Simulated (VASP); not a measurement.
A run of VASP 6.6.1:

File INCAR:

```
SYSTEM = LiFeN
ALGO = Normal
EDIFF = 1E-6
ENCUT = 520
GGA = PS
ISIF = 2
ISMEAR = -1
ISPIN = 2
LASPH = .True.
LCHARG = .False.
LMAXMIX = 4
LORBIT = 11
LREAL = .False.
LWAVE = .False.
MAGMOM = 0 3.5 0
NBANDS = 19
NELM = 150
PREC = Accurate
SIGMA = 0.15
```

Contents of KPOINTS:

```
k-points
0
Gamma
  9 9 6
  0 0 0
```

Contents of POSCAR:

```
LiFeN
1.0
    3.1006000000      0.0000000000      0.0000000000
   -1.5503000000      2.6851990000      0.0000000000
    0.0000000000      0.0000000000      4.1453390000
Li Fe N
1 1 1
Direct
    0.3333333333      0.6666666667      0.0000000000
    0.6666666667      0.3333333333      0.5000000000
    0.3333333333      0.6666666667      0.5000000000
```

Potentials or basis: VASP PAW PBE potentials, release 64 (Li_sv, Fe, N).

Command:

```console
$ cat potpaw_PBE.64/Li_sv/POTCAR potpaw_PBE.64/Fe/POTCAR potpaw_PBE.64/N/POTCAR > POTCAR
$ mpirun -np 1 vasp_std > vasp.out
```

Hardware: 1 thread of Intel Xeon 8481C (shared host).

Question: How long does it take, and how much memory?

Answer: Run time: 37 s on 1 thread of Intel Xeon 8481C, with other jobs on the host, peak memory 0.19 GiB. Counts: scf iterations 20, k points 48.
